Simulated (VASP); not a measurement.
# CoO (I4/mmm) in VASP: electric field gradients with PBE

Aim: the electric field gradients of CoO with PBE.

All numbers are computed with VASP 6.6.1; they aren't measurements. Logs are shortened: lines on timing, memory, paths and dates and some standing lists are left out, and cuts for length are marked.

### 1 The cell of the first run

The structure is tetragonal, space group I4/mmm (No. 139). The conventional cell has a = 2.965 Å, b = 2.965 Å, c = 4.143 Å, α = 90.00°, β = 90.00°, γ = 90.00°. Within 2.7 Å of Co (site symmetry 4/mmm) lie 6 O at 2.07 to 2.10 Å. Within 2.7 Å of O (site symmetry 4/mmm) lie 6 Co at 2.07 to 2.10 Å.

### 2 Electric field gradients, PBE, collinear spin, ferromagnetic start (9.10 Å³/atom)

The input, INCAR:

```
SYSTEM = CoO
  PREC = Accurate
  ENCUT = 520
  EDIFF = 1E-8
  ISMEAR = -1
  SIGMA = 0.03
  LREAL = .FALSE.
  LASPH = .TRUE.
  NELM = 150
  ALGO = Normal
  ISIF = 2
  LWAVE = .FALSE.
  LCHARG = .FALSE.
  ISPIN = 2
  MAGMOM = 2 0
  LORBIT = 11
  LMAXMIX = 4
  GGA = PE
  LEFG = .TRUE.
  ISYM = 0
  NBANDS = 18
  KPAR = 4
```

The input, KPOINTS:

```
regular mesh
0
G
  13 13 15
  0 0 0
```

The input, POSCAR:

```
CoO
1.0
   -1.4824358896      1.4824358896      2.0715269528
    1.4824358896     -1.4824358896      2.0715269528
    1.4824358896      1.4824358896     -2.0715269528
Co O
1 1
Direct
    0.0000000000      0.0000000000      0.0000000000
    0.5000000000      0.5000000000      0.0000000000
```

Potentials or basis: VASP PAW PBE potentials, release 64 (Co, O).

Run with:

```bash
cat potpaw_PBE.64/Co/POTCAR potpaw_PBE.64/O/POTCAR > POTCAR
mpirun -np 4 vasp_std > vasp.out
```

OUTCAR:

```text
SYSTEM = CoO
   PREC = Accurate
   ENCUT = 520
   EDIFF = 1E-8
   ISMEAR = -1
   LREAL = .FALSE.
   LASPH = .TRUE.
   NELM = 150
   ISIF = 2
   ISPIN = 2
   LORBIT = 11
   GGA = PE
   ISYM = 0

 ion  position               nearest neighbor table
   1  0.000  0.000  0.000-   2 2.07   2 2.07   2 2.10   2 2.10   2 2.10   2 2.10
   2  0.500  0.500  0.000-   1 2.07   1 2.07   1 2.10   1 2.10   1 2.10   1 2.10

IMPORTANT INFORMATION: All symmetrisations will be switched off!
NOSYMM: (Re-)initialisation of all symmetry stuff for point group C_1.

----------------------------------------------------------------------------------------

                                     Primitive cell

  volume of cell :      18.2097

  direct lattice vectors                    reciprocal lattice vectors
    -1.482435890  1.482435890  2.071526953     0.000000000  0.337282714  0.241367847
     1.482435890 -1.482435890  2.071526953     0.337282714  0.000000000  0.241367847
     1.482435890  1.482435890 -2.071526953     0.337282714  0.337282714  0.000000000

  length of vectors
     2.947279466  2.947279466  2.947279466     0.414750608  0.414750608  0.476989788

  position of ions in fractional coordinates (direct lattice)
     0.000000000  0.000000000  0.000000000
     0.500000000  0.500000000  0.000000000

  ion indices of the primitive-cell ions
   primitive index   ion index
                 1           1
                 2           2

----------------------------------------------------------------------------------------

 KPOINTS: regular mesh

Automatic generation of k-mesh.
 Grid dimensions read from file:
 generate k-points for:   13   13   15

 Generating k-lattice:

  Cartesian coordinates                     Fractional coordinates (reciprocal lattice)
     0.000000000  0.025944824  0.018566757     0.076923077  0.000000000  0.000000000
     0.025944824  0.000000000  0.018566757     0.000000000  0.076923077  0.000000000
     0.022485514  0.022485514  0.000000000     0.000000000  0.000000000  0.066666667

  Length of vectors
     0.031903893  0.031903893  0.031799319

  Shift w.r.t. Gamma in fractional coordinates (k-lattice)
     0.000000000  0.000000000  0.000000000

 -----------------------------------------------------------------------------
|                                                                             |
|           W    W    AA    RRRRR   N    N  II  N    N   GGGG   !!!           |
|           W    W   A  A   R    R  NN   N  II  NN   N  G    G  !!!           |
|           W    W  A    A  R    R  N N  N  II  N N  N  G       !!!           |
|           W WW W  AAAAAA  RRRRR   N  N N  II  N  N N  G  GGG   !            |
|           WW  WW  A    A  R   R   N   NN  II  N   NN  G    G                |
|           W    W  A    A  R    R  N    N  II  N    N   GGGG   !!!           |
|                                                                             |
|     Your reciprocal lattice and k-lattice belong to different lattice       |
|     classes:                                                                |
|                                                                             |
|        The reciprocal lattice is body-centered tetragonal,                  |
|        whereas your k-lattice is base-centered monoclinic.                  |
|                                                                             |
|     Results are often still useful ...                                      |
|                                                                             |
 -----------------------------------------------------------------------------

 WARNING: IBZKPT: internal override: KBLOWUP is changed to .FALSE.
      ... skipping the blow-up phase ...

 Subroutine IBZKPT returns following result:
 ===========================================

 Found   1268 irreducible k-points:

 Following reciprocal coordinates:
            Coordinates               Weight
  0.000000  0.000000  0.000000      1.000000
  0.076923 -0.000000  0.000000      2.000000
  0.153846  0.000000 -0.000000      2.000000
  0.230769  0.000000 -0.000000      2.000000
  0.307692  0.000000 -0.000000      2.000000
  0.384615 -0.000000  0.000000      2.000000
[... 16 lines left out ...]
  0.153846  0.153846 -0.000000      2.000000
  0.230769  0.153846 -0.000000      2.000000
 [... further k-points ...]
   k-points           NKPTS =   1268   k-points in BZ     NKDIM =   1268   number of bands    NBANDS=     18
   number of dos      NEDOS =    301   number of ions     NIONS =      2
   total plane-waves  NPLWV =  13824
   dimension x,y,z NGX =    24 NGY =   24 NGZ =   24
   dimension x,y,z NGXF=    48 NGYF=   48 NGZF=   48
   ions per type =               1   1
   NGX,Y,Z   is equivalent  to a cutoff of  13.54, 13.54, 13.54 a.u.
   NGXF,Y,Z  is equivalent  to a cutoff of  27.08, 27.08, 27.08 a.u.
 SYSTEM =  CoO
   PREC   = accura    normal or accurate (medium, high low for compatibility)
   ISTART =      0    job   : 0-new  1-cont  2-samecut
   ICHARG =      2    charge: 1-file 2-atom 10-const
   ISPIN  =      2    spin polarized calculation?
   LNONCOLLINEAR =      F non collinear calculations
   LSORBIT =      F    spin-orbit coupling
   LASPH  =      T    aspherical Exc in radial PAW
   ENCUT  =  520.0 eV  38.22 Ry    6.18 a.u.   5.48  5.48  5.48*2*pi/ulx,y,z
   NELM   =    150;   NELMIN=  2; NELMDL= -5     # of ELM steps
   EDIFF  = 0.1E-07   stopping-criterion for ELM
   LREAL  =      F    real-space projection
   EDIFFG = 0.1E-06   stopping-criterion for IOM
   NSW    =      0    number of steps for IOM
   IBRION =     -1    ionic relax: 0-MD 1-quasi-New 2-CG
   NFREE  =      0    steps in history (QN), initial steepest desc. (CG)
   ISIF   =      2    stress and relaxation
   ISYM   =      0    0-nonsym 1-usesym 2-fastsym
   POTIM  = 0.5000    time-step for ionic-motion
   TEBEG  =    0.0;   TEEND  =   0.0 temperature during run
   PSTRESS=    0.0 pullay stress
   NELECT =      15.0000    total number of electrons
   NUPDOWN=      -1.0000    fix difference up-down
   EMIN   =  10.00;   EMAX   =-10.00  energy-range for DOS
   EFERMI =   0.00;   METHOD = LEGACY
   ISMEAR =    -1;   SIGMA  =   0.03  broadening in eV -4-tet -1-fermi 0-gaus
   EFERMI_NEDOS =   21; number of points for ismear=-14 and -15
   IALGO  =     38    algorithm
   IMIX   =      4    mixing-type and parameters
     AMIX     =   0.40;   BMIX     =  1.00
     AMIX_MAG =   1.60;   BMIX_MAG =  1.00
  volume/ion in A,a.u.               =       9.10        61.44
  Fermi-wavevector in a.u.,A,eV,Ry     =   1.534633  2.900035 32.043046  2.355097
  Thomas-Fermi vector in A             =   2.641533
   LORBIT       =     11    0 simple, 1 ext, 2 COOP (PROOUT), +10 PAW based schemes
   GGA     = PE    functional components
   LHFCALC =     F    Hartree Fock is set to
   AEXX    =    0.0000 exact exchange contribution
   IVDW    =     0    specifies the selected vdW correction
   LEPSILON=     F    determine dielectric tensor
   LRPA    =     F    only Hartree local field effects (RPA)
 spin polarized calculation
  energy-cutoff  :      520.00
  volume of cell :       18.21
 maximum number of plane-waves:       531
 NGX is ok and might be reduce to    24

 number of electron      14.9999997 magnetization       2.6423174

 Free energy of the ion-electron system (eV)
  ---------------------------------------------------
  ext. energy  EPLUGINS =         0.00000000
  ---------------------------------------------------
  free energy    TOTEN  =       -13.02932432 eV

  energy without entropy =      -13.01603935  energy(sigma->0) =      -13.02268184

 E-fermi :   8.7769     XC(G=0): -12.7536

 val. band max:        8.7767262234   @ k =  -0.3077  -0.2308   0.4000
 cond. band min:       8.7770737259   @ k =  -0.3077  -0.2308   0.1333
 fundamental gap:      0.0003475025
 Fermi energy:         8.7768963518

 spin component 1

 k-point     1 :       0.0000    0.0000    0.0000
  band No.  band energies     occupation
      1     -12.0082      1.00000
      2       5.3362      1.00000
      3       5.3723      1.00000
      4       5.3731      1.00000
      5       5.5913      1.00000
      6       5.5944      1.00000
[... 10 lines left out ...]
     17      31.6536      0.00000
     18      34.2466      0.00000

 k-point     2 :       0.0769   -0.0000    0.0000
  band No.  band energies     occupation
      1     -11.9401      1.00000
      2       4.6884      1.00000
      3       4.7127      1.00000
      4       4.7193      1.00000
      5       5.7417      1.00000
      6       5.8072      1.00000
[... 10 lines left out ...]
     17      32.1050      0.00000
     18      35.3881      0.00000
[... 442 lines left out ...]
 k-point    24 :       0.2308    0.1538   -0.0000
  band No.  band energies     occupation
      1     -11.0898      1.00000
      2       1.5030      1.00000
      3       2.7818      1.00000
      4       3.2956      1.00000
      5       6.1959      1.00000
      6       6.2236      1.00000
[... 10 lines left out ...]
     17      37.6628      0.00000
     18      38.7392      0.00000

 [... further k-points ...]

 spin component 2

 k-point     1 :       0.0000    0.0000    0.0000
  band No.  band energies     occupation
      1     -11.6026      1.00000
      2       5.7738      1.00000
      3       5.8328      1.00000
      4       5.8339      1.00000
      5       7.5088      1.00000
      6       7.5099      1.00000
[... 10 lines left out ...]
     17      32.5630      0.00000
     18      35.0610      0.00000

 k-point     2 :       0.0769   -0.0000    0.0000
  band No.  band energies     occupation
      1     -11.5333      1.00000
      2       5.2753      1.00000
      3       5.5676      1.00000
      4       5.6038      1.00000
      5       7.5980      1.00000
      6       7.6141      1.00000
[... 10 lines left out ...]
     17      32.9229      0.00000
     18      36.2291      0.00000
[... 442 lines left out ...]
 k-point    24 :       0.2308    0.1538   -0.0000
  band No.  band energies     occupation
      1     -10.6640      1.00000
      2       2.1133      1.00000
      3       4.0239      1.00000
      4       4.0368      1.00000
      5       8.0486      1.00000
      6       8.4239      0.99999
[... 10 lines left out ...]
     17      38.1861      0.00000
     18      39.3048      0.00000

 [... further k-points ...]

------------------------ aborting loop because EDIFF is reached ----------------------------------------

  FORCE on cell =-STRESS in cart. coord.  units (eV):
  Direction    XX          YY          ZZ          XY          YZ          ZX
  --------------------------------------------------------------------------------------
  -------------------------------------------------------------------------------------
  Total        0.8432618      0.8432307      0.9036730      0.0037512      0.0008738      0.0008740
  in kB       74.1943120     74.1915748     79.5095826      0.3300454      0.0768829      0.0768996
  external PRESSURE =      75.9651565 kB  Pullay stress =       0.0000000 kB

 VOLUME and BASIS-vectors are now :
 -----------------------------------------------------------------------------
  energy-cutoff  :      520.00
  volume of cell :       18.21
      direct lattice vectors                 reciprocal lattice vectors
    -1.482435890  1.482435890  2.071526953     0.000000000  0.337282714  0.241367847
     1.482435890 -1.482435890  2.071526953     0.337282714  0.000000000  0.241367847
     1.482435890  1.482435890 -2.071526953     0.337282714  0.337282714  0.000000000

 POSITION                                       TOTAL-FORCE (eV/Angst)
 -----------------------------------------------------------------------------------
      0.00000      0.00000      0.00000         0.000000      0.000000     -0.000000
      0.00000      0.00000      2.07153        -0.000000     -0.000000      0.000000
 -----------------------------------------------------------------------------------
    total drift:                                0.000000     -0.000000     -0.000000

  FREE ENERGIE OF THE ION-ELECTRON SYSTEM (eV)
  ---------------------------------------------------
  free  energy   TOTEN  =       -13.0293243226 eV

  energy  without entropy=      -13.0160393532  energy(sigma->0) =      -13.02268184

 Electric field gradients (V/A^2)
---------------------------------------------------------------------
 ion       V_xx      V_yy      V_zz      V_xy      V_xz      V_yz
---------------------------------------------------------------------
   1      -3.467    -3.511     6.977     0.199     0.006     0.006
   2      -1.213    -1.216     2.430    -0.111     0.079     0.079
---------------------------------------------------------------------

 Electric field gradients after diagonalization (V/A^2)
 (convention: |V_zz| > |V_xx| > |V_yy|)
----------------------------------------------------------------------
 ion       V_xx      V_yy      V_zz     asymmetry (V_yy - V_xx)/ V_zz
----------------------------------------------------------------------
   1      -3.689    -3.288     6.978       0.058
   2      -1.329    -1.104     2.433       0.093
----------------------------------------------------------------------

           NMR quadrupolar parameters

 Cq : quadrupolar parameter    Cq=e*Q*V_zz/h
 eta: asymmetry parameters     (V_yy - V_xx)/ V_zz
 Q  : nuclear electric quadrupole moment in mb (millibarn)
----------------------------------------------------------------------
 ion       Cq(MHz)       eta       Q (mb)
----------------------------------------------------------------------
   1       0.017       0.058       1.000
   2       0.006       0.093       1.000
----------------------------------------------------------------------

 total charge

# of ion       s       p       d       tot
------------------------------------------
    1        0.309   0.395   7.208   7.912
    2        1.558   3.444   0.000   5.002
--------------------------------------------------
tot          1.867   3.839   7.208  12.914

 magnetization (x)

# of ion       s       p       d       tot
------------------------------------------
    1        0.021   0.019   2.326   2.366
    2        0.029   0.205   0.000   0.235
--------------------------------------------------
tot          0.051   0.224   2.326   2.601
```

It took 9.4 min on 4 MPI ranks of Oxide Virtual Turin-like, shared host; peak memory 0.68 GiB.

What came out:

```yaml
Free_energy: -13.0293 eV
Pressure: 7.6 GPa
Net_moment: 2.64 μB per cell
Site_moments: Co +2.37; O +0.23 μB
Largest_electric_field_gradient_by_atom: Co +7.0; O +2.4 V/Å²
Valence_electrons_inside_the_program's_atomic_spheres: Co 7.91; O 5.00
```

Stress tensor (GPa, compression positive):
```
7.42 0.03 0.01
0.03 7.42 0.01
0.01 0.01 7.95
```

Electric field gradients, principal values (V/Å²):
```csv
atom,least,middle,greatest (by size)
1 Co,-3.288,-3.689,6.978
2 O,-1.104,-1.329,2.433
```

Caveat: the cell stands under pressure; without QUAD_EFG the Cq values of the log hold for a quadrupole moment of 1 mb, not for the nuclei; a cell with one magnetic atom can't hold antiferromagnetic order, which such compounds often take; semilocal functionals often make such compounds metallic where correlation or magnetic order opens a gap, which also shifts bond lengths.
